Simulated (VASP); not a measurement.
# Os (Pm-3m) in VASP: a series of runs

Runs on Os. Level: PBEsol. Tasks: single point, relaxation of cell and atoms.

All numbers are computed with VASP 6.6.1; they aren't measurements. Logs are shortened: lines on timing, memory, paths and dates and some standing lists are left out, and cuts for length are marked.

## Step 1: The cell of the first run

It takes space group Pm-3m (No. 221, cubic). Conventional cell: a = 2.185 Å, b = 2.185 Å, c = 2.185 Å, α = 90.00°, β = 90.00°, γ = 90.00°. Os (site symmetry m-3m) has 6 Os at 2.19 Å within 2.9 Å.

This isn't the form of Os at room conditions, which is hcp.

## Step 2: Single point, PBEsol

The input, INCAR:

```
PREC     = Accurate       # precision mode
ENCUT    = 600            # plane-wave cutoff, eV
EDIFF    = 1E-6           # SCF threshold, eV
ISMEAR   = -1             # smearing method
SIGMA    = 0.1            # smearing width, eV
LREAL    = False          # projectors in reciprocal space
LASPH    = True           # aspherical terms in the spheres
NELM     = 120            # most SCF steps
ALGO     = Normal         # electronic algorithm
ISIF     = 2              # what is computed and relaxed
LWAVE    = False          # write WAVECAR
LCHARG   = False          # write CHGCAR
GGA      = PS             # functional
NBANDS   = 10             # bands
GGA_COMPAT= False
```

The input, KPOINTS:

```
regular mesh
0
Gamma
  17 17 17
```

The input, POSCAR:

```
Os
1.0
    2.1853838048      0.0000000000      0.0000000000
    0.0000000000      2.1853838048      0.0000000000
    0.0000000000      0.0000000000      2.1853838048
Os
1
Direct
    0.0000000000      0.0000000000      0.0000000000
```

Potentials or basis: VASP PAW PBE potentials, release 64 (Os).

On the command line:

```
cat potpaw_PBE.64/Os/POTCAR > POTCAR
mpirun -np 1 vasp_std > vasp.out
```

OUTCAR:

```text
PREC = Accurate
   ENCUT = 600
   EDIFF = 1E-6
   ISMEAR = -1
   LREAL = False
   LASPH = True
   NELM = 120
   ISIF = 2
   GGA = PS

 ion  position               nearest neighbor table
   1  0.000  0.000  0.000-

  LATTYP: Found a simple cubic cell.
 ALAT       =     2.1853838048

  Lattice vectors:

 A1 = (   2.1853838048,   0.0000000000,   0.0000000000)
 A2 = (   0.0000000000,   2.1853838048,   0.0000000000)
 A3 = (   0.0000000000,   0.0000000000,   2.1853838048)

Analysis of symmetry for initial positions (statically):
=====================================================================
 Subroutine PRICEL returns:
 Original cell was already a primitive cell.

 Routine SETGRP: Setting up the symmetry group for a
 simple cubic supercell.

 Subroutine GETGRP returns: Found 48 space group operations
 (whereof 48 operations were pure point group operations)
 out of a pool of 48 trial point group operations.

The static configuration has the point symmetry O_h .

Analysis of symmetry for dynamics (positions and initial velocities):
=====================================================================
 Subroutine PRICEL returns:
 Original cell was already a primitive cell.

 Routine SETGRP: Setting up the symmetry group for a
 simple cubic supercell.

 Subroutine GETGRP returns: Found 48 space group operations
 (whereof 48 operations were pure point group operations)
 out of a pool of 48 trial point group operations.

The dynamic configuration has the point symmetry O_h .

 Subroutine INISYM returns: Found 48 space group operations
 (whereof 48 operations are pure point group operations),
 and found     1 'primitive' translations

----------------------------------------------------------------------------------------

                                     Primitive cell

  volume of cell :      10.4372

  direct lattice vectors                    reciprocal lattice vectors
     2.185383805  0.000000000  0.000000000     0.457585527  0.000000000  0.000000000
     0.000000000  2.185383805  0.000000000     0.000000000  0.457585527  0.000000000
     0.000000000  0.000000000  2.185383805     0.000000000  0.000000000  0.457585527

  length of vectors
     2.185383805  2.185383805  2.185383805     0.457585527  0.457585527  0.457585527

  position of ions in fractional coordinates (direct lattice)
     0.000000000  0.000000000  0.000000000

  ion indices of the primitive-cell ions
   primitive index   ion index
                 1           1

----------------------------------------------------------------------------------------

 KPOINTS: regular mesh

Automatic generation of k-mesh.
 Grid dimensions read from file:
 generate k-points for:   17   17   17

 Generating k-lattice:

  Cartesian coordinates                     Fractional coordinates (reciprocal lattice)
     0.026916796  0.000000000  0.000000000     0.058823529  0.000000000  0.000000000
     0.000000000  0.026916796  0.000000000     0.000000000  0.058823529  0.000000000
     0.000000000  0.000000000  0.026916796     0.000000000  0.000000000  0.058823529

  Length of vectors
     0.026916796  0.026916796  0.026916796

  Shift w.r.t. Gamma in fractional coordinates (k-lattice)
     0.000000000  0.000000000  0.000000000

 Subroutine IBZKPT returns following result:
 ===========================================

 Found    165 irreducible k-points:

 Following reciprocal coordinates:
            Coordinates               Weight
  0.000000  0.000000  0.000000      1.000000
  0.058824  0.000000  0.000000      6.000000
  0.117647  0.000000  0.000000      6.000000
  0.176471  0.000000  0.000000      6.000000
  0.235294  0.000000  0.000000      6.000000
  0.294118  0.000000  0.000000      6.000000
[... 16 lines left out ...]
  0.411765  0.117647  0.000000     24.000000
  0.470588  0.117647  0.000000     24.000000
 [... further k-points ...]
   k-points           NKPTS =    165   k-points in BZ     NKDIM =    165   number of bands    NBANDS=     10
   number of dos      NEDOS =    301   number of ions     NIONS =      1
   total plane-waves  NPLWV =   5832
   dimension x,y,z NGX =    18 NGY =   18 NGZ =   18
   dimension x,y,z NGXF=    36 NGYF=   36 NGZF=   36
   ions per type =               1
   NGX,Y,Z   is equivalent  to a cutoff of  13.69, 13.69, 13.69 a.u.
   NGXF,Y,Z  is equivalent  to a cutoff of  27.39, 27.39, 27.39 a.u.
 SYSTEM =  unknown system
   PREC   = accura    normal or accurate (medium, high low for compatibility)
   ISTART =      0    job   : 0-new  1-cont  2-samecut
   ICHARG =      2    charge: 1-file 2-atom 10-const
   ISPIN  =      1    spin polarized calculation?
   LNONCOLLINEAR =      F non collinear calculations
   LSORBIT =      F    spin-orbit coupling
   LASPH  =      T    aspherical Exc in radial PAW
   ENCUT  =  600.0 eV  44.10 Ry    6.64 a.u.   4.36  4.36  4.36*2*pi/ulx,y,z
   NELM   =    120;   NELMIN=  2; NELMDL= -5     # of ELM steps
   EDIFF  = 0.1E-05   stopping-criterion for ELM
   LREAL  =      F    real-space projection
   EDIFFG = 0.1E-04   stopping-criterion for IOM
   NSW    =      0    number of steps for IOM
   IBRION =     -1    ionic relax: 0-MD 1-quasi-New 2-CG
   NFREE  =      0    steps in history (QN), initial steepest desc. (CG)
   ISIF   =      2    stress and relaxation
   ISYM   =      2    0-nonsym 1-usesym 2-fastsym
   POTIM  = 0.5000    time-step for ionic-motion
   TEBEG  =    0.0;   TEEND  =   0.0 temperature during run
   PSTRESS=    0.0 pullay stress
   NELECT =       8.0000    total number of electrons
   NUPDOWN=      -1.0000    fix difference up-down
   EMIN   =  10.00;   EMAX   =-10.00  energy-range for DOS
   EFERMI =   0.00;   METHOD = LEGACY
   ISMEAR =    -1;   SIGMA  =   0.10  broadening in eV -4-tet -1-fermi 0-gaus
   EFERMI_NEDOS =   21; number of points for ismear=-14 and -15
   IALGO  =     38    algorithm
   IMIX   =      4    mixing-type and parameters
     AMIX     =   0.40;   BMIX     =  1.00
     AMIX_MAG =   1.60;   BMIX_MAG =  1.00
  volume/ion in A,a.u.               =      10.44        70.43
  Fermi-wavevector in a.u.,A,eV,Ry     =   1.498225  2.831235 30.540710  2.244679
  Thomas-Fermi vector in A             =   2.610012
   LORBIT       =      0    0 simple, 1 ext, 2 COOP (PROOUT), +10 PAW based schemes
   GGA     = PS    functional components
   LHFCALC =     F    Hartree Fock is set to
   AEXX    =    0.0000 exact exchange contribution
   IVDW    =     0    specifies the selected vdW correction
   LEPSILON=     F    determine dielectric tensor
   LRPA    =     F    only Hartree local field effects (RPA)
 non-spin polarized calculation
  energy-cutoff  :      600.00
  volume of cell :       10.44
 maximum number of plane-waves:       365
 NGX is ok and might be reduce to    18

 number of electron       7.9999998 magnetization

 Free energy of the ion-electron system (eV)
  ---------------------------------------------------
  ext. energy  EPLUGINS =         0.00000000
  ---------------------------------------------------
  free energy    TOTEN  =        -6.32233160 eV

  energy without entropy =       -6.30118312  energy(sigma->0) =       -6.31175736

 E-fermi :  14.8427     XC(G=0): -15.6895

 val. band max:       14.8275212732   @ k =   0.2353   0.1765   0.1176
 cond. band min:      14.8553522081   @ k =   0.2941   0.1765   0.0588
 fundamental gap:      0.0278309349
 Fermi energy:        14.8426627845

 k-point     1 :       0.0000    0.0000    0.0000
  band No.  band energies     occupation
      1       0.9936      2.00000
      2       3.7361      2.00000
      3       3.7361      2.00000
      4      19.5023      0.00000
      5      19.5023      0.00000
      6      19.5023      0.00000
      7      34.1185      0.00000
      8      34.1185      0.00000
      9      34.1185      0.00000
     10      42.9702      0.00000

 k-point     2 :       0.0588    0.0000    0.0000
  band No.  band energies     occupation
      1       1.1838      2.00000
      2       3.7852      2.00000
      3       3.9966      2.00000
      4      19.1294      0.00000
      5      19.1294      0.00000
      6      19.5283      0.00000
      7      33.1824      0.00000
      8      34.5552      0.00000
      9      34.5552      0.00000
     10      43.3414      0.00000

 k-point     3 :       0.1176    0.0000    0.0000
  band No.  band energies     occupation
      1       1.6682      2.00000
      2       3.9282      2.00000
      3       4.8184      2.00000
      4      18.1651      0.00000
      5      18.1651      0.00000
      6      19.6032      0.00000
      7      31.2093      0.00000
      8      35.6929      0.00000
      9      35.6929      0.00000
     10      40.4955      0.00000

 k-point     4 :       0.1765    0.0000    0.0000
  band No.  band energies     occupation
      1       2.2880      2.00000
      2       4.1514      2.00000
      3       6.2205      2.00000
      4      16.9119      0.00000
      5      16.9119      0.00000
      6      19.7183      0.00000
      7      29.1217      0.00000
      8      37.1902      0.00000
      9      37.1902      0.00000
     10      37.8498      0.00000
[... 222 lines left out ...]
 k-point    22 :       0.3529    0.1176    0.0000
  band No.  band energies     occupation
      1       4.8224      2.00000
      2       6.1044      2.00000
      3       9.7027      2.00000
      4      13.6684      1.99998
      5      14.4872      1.94442
      6      18.9827      0.00000
      7      26.7490      0.00000
      8      33.4353      0.00000
      9      37.5879      0.00000
     10      43.5843      0.00000

 k-point    23 :       0.4118    0.1176    0.0000
  band No.  band energies     occupation
      1       5.2962      2.00000
      2       6.5107      2.00000
      3       9.2316      2.00000
      4      13.0159      2.00000
      5      15.3342      0.01456
      6      19.1057      0.00000
      7      27.1701      0.00000
      8      32.4590      0.00000
      9      38.5140      0.00000
     10      43.9384      0.00000

 k-point    24 :       0.4706    0.1176    0.0000
  band No.  band energies     occupation
      1       5.5514      2.00000
      2       6.8501      2.00000
      3       8.7885      2.00000
      4      12.6809      2.00000
      5      15.7472      0.00024
      6      19.1727      0.00000
      7      27.9745      0.00000
      8      31.9326      0.00000
      9      39.4066      0.00000
     10      41.2967      0.00000

 [... further k-points ...]

------------------------ aborting loop because EDIFF is reached ----------------------------------------

  FORCE on cell =-STRESS in cart. coord.  units (eV):
  Direction    XX          YY          ZZ          XY          YZ          ZX
  --------------------------------------------------------------------------------------
  -------------------------------------------------------------------------------------
  Total       23.1053879     23.1053879     23.1053879      0.0000000      0.0000000     -0.0000000
  in kB     3546.8325509   3546.8325509   3546.8325509      0.0000000      0.0000000     -0.0000000
  external PRESSURE =    3546.8325509 kB  Pullay stress =       0.0000000 kB

 VOLUME and BASIS-vectors are now :
 -----------------------------------------------------------------------------
  energy-cutoff  :      600.00
  volume of cell :       10.44
      direct lattice vectors                 reciprocal lattice vectors
     2.185383805  0.000000000  0.000000000     0.457585527  0.000000000  0.000000000
     0.000000000  2.185383805  0.000000000     0.000000000  0.457585527  0.000000000
     0.000000000  0.000000000  2.185383805     0.000000000  0.000000000  0.457585527

 POSITION                                       TOTAL-FORCE (eV/Angst)
 -----------------------------------------------------------------------------------
      0.00000      0.00000      0.00000         0.000000      0.000000      0.000000
 -----------------------------------------------------------------------------------
    total drift:                               -0.000000      0.000000     -0.000000

  FREE ENERGIE OF THE ION-ELECTRON SYSTEM (eV)
  ---------------------------------------------------
  free  energy   TOTEN  =        -6.3223316002 eV

  energy  without entropy=       -6.3011831153  energy(sigma->0) =       -6.31175736
```

Run time: 12 s. Hardware: 1 thread of Intel Xeon 8481C, shared host; peak memory 0.14 GiB.

What came out:

| Item | Value |
| --- | --- |
| Free energy | -6.3223 eV |
| Pressure | 354.7 GPa |
| Band gap on the k mesh | zero (bands 4 and 5 overlap by 9.07 eV) |

Caveat: the cell stands under pressure; the PAW data sets were made with another functional, which shifts forces and pressure a little; spin-orbit coupling is left out, which moves the levels of the heavy elements.

## Step 3: Relaxation of cell and atoms, PBEsol, target pressure 350 GPa, at which the enthalpy is minimised

The input, INCAR:

```
PREC = Accurate ; ENCUT = 600
EDIFF = 1E-7 ; ISMEAR = -1
SIGMA = 0.1 ; LREAL = False
LASPH = True ; NELM = 120
ALGO = Normal ; ISIF = 3
LWAVE = False ; LCHARG = False
GGA = PS ; IBRION = 2
NSW = 32 ; EDIFFG = -0.005
PSTRESS = 3500.0 ; GGA_COMPAT = False
NELMIN = 4
```

The input, KPOINTS:

```
Automatic mesh
0
Gamma
  17 17 17
```

POSCAR is that of step 2.

Potentials or basis: VASP PAW PBE potentials, release 64 (Os).

On the command line:

```
cat potpaw_PBE.64/Os/POTCAR > POTCAR
mpirun -np 1 vasp_std > vasp.out
```

It took 46 s on 1 thread of AMD EPYC (Zen 3), shared host; peak memory 0.11 GiB.

Results (log left out):

* Free energy: -6.3916 eV
* Relaxed volume: 10.47 Å³/atom
* Relaxed cell: a = 2.188 Å, b = 2.188 Å, c = 2.188 Å, α = 90.00°, β = 90.00°, γ = 90.00°
* Space group after relaxing (to 0.1 Å): Pm-3m (No. 221)
* Energy change on relaxing (the run minimises the enthalpy): -69.3 meV/atom
* Ionic steps: 4
* Pressure after relaxing: 350.0 GPa
* Band gap on the k mesh: zero (bands 4 and 5 overlap by 9.03 eV)

The path:
| step | energy change (eV) | largest force (eV/Å) | pressure (GPa) | volume (Å³) |
| --- | --- | --- | --- | --- |
| 1 | 0.0000 | 0.0000 | 354.68 | 10.44 |
| 2 | -0.9392 | 0.0000 | 290.84 | 10.90 |
| 3 | -0.0709 | 0.0000 | 349.89 | 10.47 |
| 4 | -0.0693 | 0.0000 | 350.00 | 10.47 |

Final structure:
```
Os
1.0
     2.18758    0.00000    0.00000
     0.00000    2.18758    0.00000
     0.00000    0.00000    2.18758
Os
1
Cartesian
  0.0000 0.0000 0.0000
```

Levels at points of the mesh, in eV from the Fermi level:
| k point | band 1 | band 2 | band 3 | band 4 | band 5 | band 6 | band 7 | band 8 |
| --- | --- | --- | --- | --- | --- | --- | --- | --- |
| (0.00, 0.00, 0.00) | -13.82 | -11.06 | -11.06 | 4.64 | 4.64 | 4.64 | 19.25 | 19.25 |

Caveat: the cell is relaxed towards a set pressure, so the run minimises the enthalpy, not the energy; the PAW data sets were made with another functional, which shifts forces and pressure a little; spin-orbit coupling is left out, which moves the levels of the heavy elements.

The gap in the log of VASP goes by the Fermi energy; the results here count the filled bands.